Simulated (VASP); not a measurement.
Here is a VASP 6.6.1 calculation.

INCAR

```
PREC = Accurate
ENCUT = 520
EDIFF = 1E-7
ISMEAR = 0
SIGMA = 0.1
LREAL = False
LASPH = True
NELM = 60
ALGO = Fast
ISIF = 2
LWAVE = False
LCHARG = True
GGA = PE
LELF = True
LVHAR = True
NBANDS = 28
```

File KPOINTS:

```
regular mesh
0
Gamma
  4 4 4
```

POSCAR

```
Ta2SiI2
1.0
    3.8500663270      0.0000000000      0.0000000000
    0.0000000000      3.8500663270      0.0000000000
    0.0000000000      0.0000000000      8.8206093114
Ta Si I
2 1 2
Direct
    0.0000000000      0.5000000000      0.5000000000
    0.5000000000      0.0000000000      0.5000000000
    0.0000000000      0.0000000000      0.0000000000
    0.5000000000      0.5000000000      0.2436226215
    0.5000000000      0.5000000000      0.7563773785
```

Potentials or basis: VASP PAW PBE potentials, release 64 (Ta_pv, Si, I).

Command:

```bash
$ cat potpaw_PBE.64/Ta_pv/POTCAR potpaw_PBE.64/Si/POTCAR potpaw_PBE.64/I/POTCAR > POTCAR
$ mpirun -np 1 vasp_std > vasp.out
```

**Question.** What does it give for the pressure?

**Answer.** -0.2 GPa.

**Question.** What does it give for the largest force?

**Answer.** 0.023 eV/Å.

**Question.** What does it give for the band gap on the k mesh?

**Answer.** Zero (bands 20 and 21 overlap by 0.74 eV).

Forces in eV/Å, atoms in the order of the input:
```
Ta   0.000  0.000  0.000
Ta   0.000  0.000  0.000
Si   0.000  0.000  0.000
I    0.000  0.000 -0.023
I    0.000  0.000  0.023
```

Caveat: the k points lie up to 0.41 Å⁻¹ apart, too coarse for converged energies and pressures of a metal; spin-orbit coupling is left out, which moves the levels of the heavy elements.

Cost: the PBE single point behind this (5 atoms in its input) took 2.6 min on one MPI rank of virtual AMD Turin. The host was shared with other jobs.
